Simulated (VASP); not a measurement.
**Ni: single point with BLYP**

The system is Ni.

```
Ni
1.0
     2.36694    0.00000    0.00000
     0.00000    2.36694    0.00000
     0.00000    0.00000    2.36694
Ni
1
Direct
  0.00000 0.00000 0.00000
```

This isn't the form of Ni at room conditions, which is fcc.

* Program: VASP 6.6.1
* Task: single point
* Functional: BLYP
* Potentials or basis: VASP PAW PBE potentials, release 64 (Ni)
* Cutoff: 600 eV
* k mesh: 15 × 15 × 15
* Occupations: fermi-dirac, width 0.1 eV
* Spin: no spin polarisation
* Dipole correction: no
* Further INCAR settings: ALGO = Normal; EDIFF = 1e-06; NBANDS = 11

| Item | Value |
| --- | --- |
| Pressure | -0.1 GPa |
| Band gap on the k mesh | zero (bands 5 and 6 overlap by 1.12 eV) |

Levels at points of the mesh, in eV from the Fermi level:
```
           k point  band 2  band 3  band 4  band 5  band 6  band 7  band 8  band 9
(0.00, 0.00, 0.00)   -3.06   -3.06    0.02    0.02    0.02   18.94   18.94   18.94
```

Wall time 12 s on 1 thread of Intel(R) Xeon(R) Platinum 8375C CPU @ 2.90GHz (Ice Lake), with other jobs on the host, peak memory 0.13 GiB.

Caveat: the PAW data sets were made with another functional, which shifts forces and pressure a little; the run has no spin polarisation. Spin polarisation is off, so any magnetic state and its effect on volume and gap are missing.
